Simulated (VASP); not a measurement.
A run of VASP 6.6.1 is set up as follows.

Contents of INCAR:

```
PREC = Accurate
ENCUT = 520
EDIFF = 1E-6
ISMEAR = 0
SIGMA = 0.1
LREAL = False
LASPH = True
NELM = 100
ALGO = Normal
ISIF = 2
LWAVE = False
LCHARG = False
GGA = PE
NBANDS = 14
```

Contents of KPOINTS:

```
Automatic mesh
0
Gamma
  18 18 10
```

The input POSCAR:

```
Re
1.0
    2.8023629994      0.0000000000      0.0000000000
   -1.4011814997      2.4269175481      0.0000000000
    0.0000000000      0.0000000000      4.5285281300
Re
2
Direct
    0.3333333333      0.6666666667      0.2500000000
    0.6666666667      0.3333333333      0.7500000000
```

Potentials or basis: VASP PAW PBE potentials, release 64 (Re).

Command:

```console
$ cat potpaw_PBE.64/Re/POTCAR > POTCAR
$ mpirun -np 1 vasp_std > vasp.out
```

**Question.** Estimate the pressure.

**Answer.** -10.8 GPa.

**Question.** What does it give for the band gap on the k mesh?

**Answer.** Zero (bands 7 and 8 overlap by 2.92 eV).

Stress tensor (GPa, compression positive):
```
-10.70   0.00   0.00
  0.00 -10.70   0.00
  0.00   0.00 -10.96
```

Caveat: the cell stands under tension; spin-orbit coupling is left out, which moves the levels of the heavy elements.

The PBE single point behind this (2 atoms in its input) took 83 s (wall time) on one MPI rank of Intel Xeon 6975P-C (Granite Rapids). The host was shared with other jobs.
